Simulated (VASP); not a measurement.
Input of a VASP 6.6.1 run:

INCAR

```
SYSTEM = ZnO
ALGO = Normal
DIPOL = 0.5 0.5 0.372
EDIFF = 1E-6
ENCUT = 520
GGA = PE
GGA_COMPAT = .False.
IDIPOL = 3
ISIF = 2
ISMEAR = 0
IVDW = 12
LASPH = .True.
LCHARG = .False.
LDIPOL = .True.
LREAL = .False.
LWAVE = .False.
NBANDS = 26
NELM = 120
NELMDL = -8
PREC = Accurate
SIGMA = 0.05
```

File KPOINTS:

```
k-points
0
Gamma
  9 9 1
  0 0 0
```

File POSCAR:

```
ZnO
1.0
    3.2707358126      0.0000000000      0.0000000000
   -1.6353679063      2.8325403027      0.0000000000
    0.0000000000      0.0000000000     17.5000000000
Zn O
2 2
Direct
    0.3333333333      0.6666666667      0.2571428571
    0.3333333333      0.6666666667      0.4868571429
    0.6666666667      0.3333333333      0.2571428571
    0.6666666667      0.3333333333      0.4868571429
```

Potentials or basis: VASP PAW PBE potentials, release 64 (Zn, O).

Run with:

```sh
$ cat potpaw_PBE.64/Zn/POTCAR potpaw_PBE.64/O/POTCAR > POTCAR
$ mpirun -np 1 vasp_std > vasp.out
```

What does it give for the band gap on the k mesh?

1.31 eV.

What does it give for the largest force?

0.063 eV/Å.

Estimate the dispersion energy per atom.

-0.107 eV.

Forces on the atoms (eV/Å):
```
Zn   0.000  0.000  0.063
Zn   0.000  0.000 -0.063
O    0.000  0.000 -0.010
O    0.000  0.000  0.010
```

Run time: the PBE+D3(BJ) single point behind this (4 atoms in its input) took 2.4 min on one MPI rank of Intel Xeon 8259CL. The host was shared with other jobs, which can slow a run.
